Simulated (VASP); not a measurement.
Ge: single point with PBEsol

**The experiment to reproduce.**

“Electronic and optical properties of SixGe1-x-ySny alloys lattice-matched to Ge”, 2021, arxiv:2109.02782 reports, for a bulk crystal of Ge at 300 K: band gap 0.807 eV (direct).

Crystal: Ge.

```xyz
2
Lattice="0.0000 2.8379 2.8379 2.8379 0.0000 2.8379 2.8379 2.8379 0.0000" Properties=species:S:1:pos:R:3 pbc="T T T"
Ge    0.0000    0.0000    0.0000
Ge    1.4189    1.4189    1.4189
```

| Item | Value |
| --- | --- |
| Program | VASP 6.6.1 |
| Task | single point |
| Functional | PBEsol |
| Potentials or basis | VASP PAW PBE potentials, release 64 (Ge_d) |
| Cutoff | 520 eV |
| k mesh | 8 × 8 × 8 |
| Occupations | methfessel-paxton, width 0.02 eV |
| Spin | no spin polarisation |

- Pressure: -0.4 GPa
- Band gap on the k mesh: zero (filled and empty bands touch)

Levels at points of the mesh, in eV from the Fermi level:
| k point | band 10 | band 11 | band 12 | band 13 | band 14 | band 15 | band 16 | band 17 | band 18 | band 19 |
| --- | --- | --- | --- | --- | --- | --- | --- | --- | --- | --- |
| (0.00, 0.00, 0.00) | -24.50 | -12.73 | -0.10 | 0.00 | 0.00 | 0.00 | 2.52 | 2.52 | 2.52 | 6.19 |
| (0.50, 0.00, 0.00) | -24.47 | -10.65 | -7.59 | -1.40 | -1.40 | 0.09 | 3.70 | 3.70 | 6.95 | 10.36 |
| (0.50, 0.50, 0.00) | -24.46 | -8.87 | -8.87 | -3.06 | -3.06 | 0.67 | 0.67 | 9.41 | 9.41 | 11.41 |

Run time: 30 s on 1 thread of Intel(R) Xeon(R) Platinum 8259CL CPU @ 2.50GHz (Skylake/Cascade Lake), on a shared host, peak memory 0.17 GiB.

Against the measured gap of Ge, 0.807 eV (direct; 300 K; “Electronic and optical properties of SixGe1-x-ySny alloys lattice-matched to Ge”, 2021, arxiv:2109.02782), the calculated 0.00 eV is off by -0.81 eV. 3 values of this kind are on record (0.666 to 0.807 eV); this one was drawn at random among those near their median. Spin-orbit coupling on Ge is left out. The value is that of PBEsol on a finite k mesh, which can miss the band edges, without temperature or zero-point motion. Semilocal functionals fall short of measured gaps as a rule.

Caveat: semilocal functionals underestimate gaps, and a narrow one can read as zero; the PAW data sets were made with another functional, which shifts forces and pressure a little.
